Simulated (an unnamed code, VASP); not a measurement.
## One calculation of Mg5ZnO6, two programs

```xyz
12
Lattice="3.0188 0.0000 0.0000 -1.5094 2.6144 0.0000 0.0000 0.0000 14.7673" Properties=species:S:1:pos:R:3 pbc="T T T"
Mg    0.0000    1.7429   12.2909
Mg    1.5094    0.8715    2.4764
Mg    0.0000    1.7429    4.9308
Mg    0.0000    0.0000    7.3837
Mg    1.5094    0.8715    9.8366
Zn    0.0000    0.0000    0.0000
O     1.5094    0.8715   13.4884
O     0.0000    1.7429    1.2789
O     0.0000    0.0000    3.7046
O     1.5094    0.8715    6.1573
O     0.0000    1.7429    8.6101
O     0.0000    0.0000   11.0627
```

Alike in both runs: functional PBE; k mesh 12 × 12 × 2; occupations gaussian, width 0.02 eV; no spin polarisation.

The unnamed code relaxed the structure, and its values are those at the end. VASP's run is a single point on that final structure, the one shown.

|  | VASP | unnamed code |
| --- | --- | --- |
| version | VASP 6.6.1 | unnamed code |
| potentials or method | VASP PAW PBE potentials, release 64 (Mg, Zn, O) | scalar-relativistic, plane waves, PAW |
| plane-wave cutoff (eV) | 520 | 420 |
| valence electrons in the cell | 58 | 98 |

|  | VASP | unnamed code | unnamed code less VASP |
| --- | --- | --- | --- |
| gap on the k mesh at the Fermi level (eV) | 3.28 | 3.30 | +0.022 |
| least direct gap on the mesh (eV) | 3.28 | 3.30 | +0.022 |
| pressure (GPa) | -0.4 | 0.0 | +0.45 |
| rms of the force components (eV/Å) | 0.017 | 0.000 | -0.0162 |

VASP's potentials hold 58 valence electrons a cell and the unnamed code's 98, so a difference there can come from the potentials and not from the codes.

Run times:

- unnamed code: 65 s of wall time on 1 thread of an Intel Xeon at 2.5 GHz (Skylake/Cascade Lake), started by `dft run input.yaml --threads 1 --pin off --max-ram 2560MiB --backend cpu --events-out ev --progress --plain --runs-dir out`.

Each time is that of a single run on a host shared with other jobs, which can slow it. The unnamed code's time covers its whole relaxation, of 2 steps. The unnamed code was a development build.
